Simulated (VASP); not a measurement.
# Sn (Fd-3m) in VASP: further runs, part 4 of 4

VASP 6.6.1. The steps go on from the part before.

## 6. Electric field gradients, PBE (volume scaled by 1.06)

INCAR reads:

```
  PREC = Accurate
  ENCUT = 520
  EDIFF = 1E-8
  ISMEAR = -1
  SIGMA = 0.05
  LREAL = F
  LASPH = T
  NELM = 60
  ALGO = Normal
  ISIF = 2
  LWAVE = F
  LCHARG = F
  GGA = PE
  LEFG = T
  NBANDS = 21
```

KPOINTS reads:

```
Automatic mesh
0
Gamma
  9 9 9
```

POSCAR reads:

```
Sn
1.0
    0.0000000000      3.3931230664      3.3931230664
    3.3931230664      0.0000000000      3.3931230664
    3.3931230664      3.3931230664      0.0000000000
Sn
2
Direct
    0.0000000000      0.0000000000      0.0000000000
    0.2500000000      0.2500000000      0.2500000000
```

Potentials or basis: VASP PAW PBE potentials, release 64 (Sn_d).

Launch:

```console
> cat potpaw_PBE.64/Sn_d/POTCAR > POTCAR
> mpirun -np 1 vasp_std > vasp.out
```

OUTCAR:

```text
PREC = Accurate
   ENCUT = 520
   EDIFF = 1E-8
   ISMEAR = -1
   LREAL = F
   LASPH = T
   NELM = 60
   ISIF = 2
   GGA = PE

 ion  position               nearest neighbor table
   1  0.000  0.000  0.000-   2 2.94   2 2.94   2 2.94   2 2.94
   2  0.250  0.250  0.250-   1 2.94   1 2.94   1 2.94   1 2.94

  LATTYP: Found a face centered cubic cell.
 ALAT       =     6.7862461328

  Lattice vectors:

 A1 = (   0.0000000000,   3.3931230664,   3.3931230664)
 A2 = (   3.3931230664,   0.0000000000,   3.3931230664)
 A3 = (   3.3931230664,   3.3931230664,   0.0000000000)

Analysis of symmetry for initial positions (statically):
=====================================================================
 Subroutine PRICEL returns:
 Original cell was already a primitive cell.

 Routine SETGRP: Setting up the symmetry group for a
 face centered cubic supercell.

 Subroutine GETGRP returns: Found 48 space group operations
 (whereof 24 operations were pure point group operations)
 out of a pool of 48 trial point group operations.

The static configuration has the point symmetry T_d .
 The point group associated with its full space group is O_h .

Analysis of symmetry for dynamics (positions and initial velocities):
=====================================================================
 Subroutine PRICEL returns:
 Original cell was already a primitive cell.

 Routine SETGRP: Setting up the symmetry group for a
 face centered cubic supercell.

 Subroutine GETGRP returns: Found 48 space group operations
 (whereof 24 operations were pure point group operations)
[... 147 lines left out ...]

  energy without entropy =       -7.66039685  energy(sigma->0) =       -7.66217514

 E-fermi :   4.2394     XC(G=0):  -8.3043

 val. band max:        4.2197745800   @ k =   0.1111   0.0000   0.0000
 cond. band min:       4.2466211596   @ k =   0.3333   0.0000   0.0000
 fundamental gap:      0.0268465796
 Fermi energy:         4.2394486645

 k-point     1 :       0.0000    0.0000    0.0000
  band No.  band energies     occupation
      1     -17.1521      2.00000
      2     -17.1521      2.00000
      3     -17.1521      2.00000
      4     -17.1089      2.00000
      5     -17.1089      2.00000
      6     -16.8962      2.00000
[... 565 lines left out ...]
     20      13.3135      0.00000
     21      14.0847      0.00000

 [... further k-points ...]
[... 5 lines left out ...]
  --------------------------------------------------------------------------------------
  -------------------------------------------------------------------------------------
  Total       -0.8878046     -0.8878046     -0.8878046      0.0000000      0.0000000     -0.0000000
  in kB      -18.2053546    -18.2053546    -18.2053546      0.0000000      0.0000000     -0.0000000
  external PRESSURE =     -18.2053546 kB  Pullay stress =       0.0000000 kB

 VOLUME and BASIS-vectors are now :
 -----------------------------------------------------------------------------
  energy-cutoff  :      520.00
  volume of cell :       78.13
      direct lattice vectors                 reciprocal lattice vectors
     0.000000000  3.393123066  3.393123066    -0.147356872  0.147356872  0.147356872
     3.393123066  0.000000000  3.393123066     0.147356872 -0.147356872  0.147356872
     3.393123066  3.393123066  0.000000000     0.147356872  0.147356872 -0.147356872

 POSITION                                       TOTAL-FORCE (eV/Angst)
 -----------------------------------------------------------------------------------
      0.00000      0.00000      0.00000         0.000000      0.000000      0.000000
      1.69656      1.69656      1.69656        -0.000000     -0.000000     -0.000000
 -----------------------------------------------------------------------------------
    total drift:                                0.000000      0.000000      0.000000

  FREE ENERGIE OF THE ION-ELECTRON SYSTEM (eV)
  ---------------------------------------------------
  free  energy   TOTEN  =        -7.6639534212 eV

  energy  without entropy=       -7.6603968512  energy(sigma->0) =       -7.66217514

 Electric field gradients (V/A^2)
---------------------------------------------------------------------
 ion       V_xx      V_yy      V_zz      V_xy      V_xz      V_yz
---------------------------------------------------------------------
   1       0.000     0.000    -0.000     0.002     0.002     0.002
   2       0.000    -0.000    -0.000     0.002     0.002     0.002
---------------------------------------------------------------------

 Electric field gradients after diagonalization (V/A^2)
 (convention: |V_zz| > |V_xx| > |V_yy|)
----------------------------------------------------------------------
 ion       V_xx      V_yy      V_zz     asymmetry (V_yy - V_xx)/ V_zz
----------------------------------------------------------------------
   1      -0.002    -0.002     0.003       0.000
   2      -0.002    -0.002     0.003       0.000
----------------------------------------------------------------------

           NMR quadrupolar parameters

 Cq : quadrupolar parameter    Cq=e*Q*V_zz/h
 eta: asymmetry parameters     (V_yy - V_xx)/ V_zz
 Q  : nuclear electric quadrupole moment in mb (millibarn)
----------------------------------------------------------------------
 ion       Cq(MHz)       eta       Q (mb)
----------------------------------------------------------------------
   1       0.000       0.000       1.000
   2       0.000       0.000       1.000
----------------------------------------------------------------------
```

OSZICAR:

```text
N       E                     dE             d eps       ncg     rms          rms(c)
DAV:   1     0.225366566457E+03    0.22537E+03   -0.14474E+04  1490   0.180E+03
DAV:   2     0.174781896159E+02   -0.20789E+03   -0.20325E+03  1490   0.437E+02
DAV:   3    -0.683357364358E+01   -0.24312E+02   -0.24174E+02  1725   0.140E+02
DAV:   4    -0.766105245606E+01   -0.82748E+00   -0.82706E+00  1650   0.287E+01
DAV:   5    -0.769617972707E+01   -0.35127E-01   -0.35126E-01  2195   0.550E+00    0.263E+00
DAV:   6    -0.767275932535E+01    0.23420E-01   -0.23924E-02  1987   0.196E+00    0.154E+00
DAV:   7    -0.766194536972E+01    0.10814E-01   -0.33125E-02  1650   0.196E+00    0.151E-01
DAV:   8    -0.766347826946E+01   -0.15329E-02   -0.49793E-03  1640   0.801E-01    0.493E-02
DAV:   9    -0.766391888167E+01   -0.44061E-03   -0.53246E-04  1677   0.138E-01    0.122E-02
DAV:  10    -0.766394776385E+01   -0.28882E-04   -0.46396E-05  1829   0.528E-02    0.636E-03
DAV:  11    -0.766395342387E+01   -0.56600E-05   -0.80718E-06  1660   0.151E-02    0.607E-04
DAV:  12    -0.766395342071E+01    0.31678E-08   -0.18302E-07  1631   0.273E-03    0.427E-04
DAV:  13    -0.766395343141E+01   -0.10706E-07   -0.37363E-08  1315   0.108E-03    0.563E-05
DAV:  14    -0.766395341542E+01    0.15997E-07   -0.28374E-09  1322   0.512E-04    0.151E-05
DAV:  15    -0.766395342118E+01   -0.57635E-08   -0.55985E-10   855   0.260E-04
   1 F= -.76639534E+01 E0= -.76621751E+01  d E =-.355657E-02
```

Run time: 30 s. Hardware: 1 thread of Intel Xeon 6975P-C (Granite Rapids), shared host; peak memory 0.22 GiB.

What came out:

```
Free energy            : -7.6640 eV
Pressure               : -1.8 GPa
Band gap on the k mesh : zero (band 14 reaches 4.41 eV, above the bottom of band 15 at 4.10 eV)
```

Caveat: without QUAD_EFG the Cq values of the log hold for a quadrupole moment of 1 mb, not for the nuclei; spin-orbit coupling is left out, which moves the levels of the heavy elements.

## 7. Electric field gradients, PBE (volume scaled by 1.06)

INCAR reads:

```
SYSTEM = Sn
PREC = Accurate
ENCUT = 520
EDIFF = 1E-8
ISMEAR = -1
SIGMA = 0.05
LREAL = .FALSE.
LASPH = .TRUE.
NELM = 80
ALGO = Normal
ISIF = 2
LWAVE = .FALSE.
LCHARG = .FALSE.
GGA = PE
LEFG = .TRUE.
NBANDS = 21
```

KPOINTS reads:

```
Automatic mesh
0
G
  9 9 9
  0 0 0
```

POSCAR is that of step 6.

Potentials or basis: VASP PAW PBE potentials, release 64 (Sn_d).

Launch:

```console
> cat potpaw_PBE.64/Sn_d/POTCAR > POTCAR
> mpirun -np 1 vasp_std > vasp.out
```

OUTCAR:

```text
SYSTEM = Sn
   PREC = Accurate
   ENCUT = 520
   EDIFF = 1E-8
   ISMEAR = -1
   LREAL = .FALSE.
   LASPH = .TRUE.
   NELM = 80
   ISIF = 2
   GGA = PE

 ion  position               nearest neighbor table
   1  0.000  0.000  0.000-   2 2.94   2 2.94   2 2.94   2 2.94
   2  0.250  0.250  0.250-   1 2.94   1 2.94   1 2.94   1 2.94

  LATTYP: Found a face centered cubic cell.
 ALAT       =     6.7862461328

  Lattice vectors:

 A1 = (   0.0000000000,   3.3931230664,   3.3931230664)
 A2 = (   3.3931230664,   0.0000000000,   3.3931230664)
 A3 = (   3.3931230664,   3.3931230664,   0.0000000000)

Analysis of symmetry for initial positions (statically):
=====================================================================
 Subroutine PRICEL returns:
 Original cell was already a primitive cell.

 Routine SETGRP: Setting up the symmetry group for a
 face centered cubic supercell.

 Subroutine GETGRP returns: Found 48 space group operations
[... 764 lines left out ...]
  volume of cell :       78.13
      direct lattice vectors                 reciprocal lattice vectors
     0.000000000  3.393123066  3.393123066    -0.147356872  0.147356872  0.147356872
     3.393123066  0.000000000  3.393123066     0.147356872 -0.147356872  0.147356872
     3.393123066  3.393123066  0.000000000     0.147356872  0.147356872 -0.147356872

 POSITION                                       TOTAL-FORCE (eV/Angst)
 -----------------------------------------------------------------------------------
      0.00000      0.00000      0.00000         0.000000      0.000000      0.000000
      1.69656      1.69656      1.69656        -0.000000     -0.000000     -0.000000
 -----------------------------------------------------------------------------------
    total drift:                                0.000000      0.000000      0.000000

  FREE ENERGIE OF THE ION-ELECTRON SYSTEM (eV)
  ---------------------------------------------------
  free  energy   TOTEN  =        -7.6639534212 eV

  energy  without entropy=       -7.6603968512  energy(sigma->0) =       -7.66217514

 Electric field gradients (V/A^2)
---------------------------------------------------------------------
 ion       V_xx      V_yy      V_zz      V_xy      V_xz      V_yz
---------------------------------------------------------------------
   1       0.000     0.000    -0.000     0.002     0.002     0.002
   2       0.000    -0.000    -0.000     0.002     0.002     0.002
---------------------------------------------------------------------

 Electric field gradients after diagonalization (V/A^2)
 (convention: |V_zz| > |V_xx| > |V_yy|)
----------------------------------------------------------------------
 ion       V_xx      V_yy      V_zz     asymmetry (V_yy - V_xx)/ V_zz
----------------------------------------------------------------------
   1      -0.002    -0.002     0.003       0.000
   2      -0.002    -0.002     0.003       0.000
----------------------------------------------------------------------

           NMR quadrupolar parameters

 Cq : quadrupolar parameter    Cq=e*Q*V_zz/h
 eta: asymmetry parameters     (V_yy - V_xx)/ V_zz
 Q  : nuclear electric quadrupole moment in mb (millibarn)
----------------------------------------------------------------------
 ion       Cq(MHz)       eta       Q (mb)
----------------------------------------------------------------------
   1       0.000       0.000       1.000
   2       0.000       0.000       1.000
----------------------------------------------------------------------
```

OSZICAR:

```text
N       E                     dE             d eps       ncg     rms          rms(c)
DAV:   1     0.225366566457E+03    0.22537E+03   -0.14474E+04  1490   0.180E+03
DAV:   2     0.174781896159E+02   -0.20789E+03   -0.20325E+03  1490   0.437E+02
DAV:   3    -0.683357364358E+01   -0.24312E+02   -0.24174E+02  1725   0.140E+02
DAV:   4    -0.766105245606E+01   -0.82748E+00   -0.82706E+00  1650   0.287E+01
DAV:   5    -0.769617972707E+01   -0.35127E-01   -0.35126E-01  2195   0.550E+00    0.263E+00
DAV:   6    -0.767275932535E+01    0.23420E-01   -0.23924E-02  1987   0.196E+00    0.154E+00
DAV:   7    -0.766194536972E+01    0.10814E-01   -0.33125E-02  1650   0.196E+00    0.151E-01
DAV:   8    -0.766347826946E+01   -0.15329E-02   -0.49793E-03  1640   0.801E-01    0.493E-02
DAV:   9    -0.766391888167E+01   -0.44061E-03   -0.53246E-04  1677   0.138E-01    0.122E-02
DAV:  10    -0.766394776385E+01   -0.28882E-04   -0.46396E-05  1829   0.528E-02    0.636E-03
DAV:  11    -0.766395342387E+01   -0.56600E-05   -0.80718E-06  1660   0.151E-02    0.607E-04
DAV:  12    -0.766395342071E+01    0.31678E-08   -0.18302E-07  1631   0.273E-03    0.427E-04
DAV:  13    -0.766395343141E+01   -0.10706E-07   -0.37363E-08  1315   0.108E-03    0.563E-05
DAV:  14    -0.766395341542E+01    0.15997E-07   -0.28374E-09  1322   0.512E-04    0.151E-05
DAV:  15    -0.766395342118E+01   -0.57635E-08   -0.55985E-10   855   0.260E-04
   1 F= -.76639534E+01 E0= -.76621751E+01  d E =-.355657E-02
```

stdout:

```text
POSCAR found type information on POSCAR Sn
 POSCAR found :  1 types and       2 ions
 scaLAPACK will be used
 LDA part: xc-table for (Slater+PW92), standard interpolation
 POSCAR, INCAR and KPOINTS ok, starting setup
 FFT: planning ... GRIDC
 FFT: planning ... GRID_SOFT
 FFT: planning ... GRID
 WAVECAR not read
 entering main loop
ion   1

ion   2
```

Run time: 33 s. Hardware: 1 thread of Intel Xeon 6975P-C (Granite Rapids), shared host; peak memory 0.22 GiB.

What came out:

| Quantity | Value |
| --- | --- |
| Free energy | -7.6640 eV |
| Pressure | -1.8 GPa |
| Band gap on the k mesh | zero (band 14 reaches 4.41 eV, above the bottom of band 15 at 4.10 eV) |

Caveat: without QUAD_EFG the Cq values of the log hold for a quadrupole moment of 1 mb, not for the nuclei; spin-orbit coupling is left out, which moves the levels of the heavy elements.

## 8. Summary

| cell | gap on the mesh (eV) | pressure (GPa) |
| --- | --- | --- |
| a = 4.611 Å, angles 60.0°, 2 atoms | none | 2.5 |
| a = 4.659 Å, angles 60.0°, 2 atoms | none | 1.1 |
| a = 4.706 Å, angles 60.0°, 2 atoms | none | 0.0 |
| a = 4.753 Å, angles 60.0°, 2 atoms | none | -1.0 |
| a = 4.799 Å, angles 60.0°, 2 atoms | none | -1.8 |

Alike in all rows: task electric field gradients; level PBE; potentials or basis VASP PAW PBE potentials, release 64 (Sn_d); no spin polarisation; k mesh 9 × 9 × 9; cutoff (eV) 520; smearing fermi-dirac 0.05 eV.

Caveats: spin-orbit coupling is left out, which moves the levels of the heavy elements.

Total energies depend on the potentials used, so only differences within one code and one set of settings carry meaning.
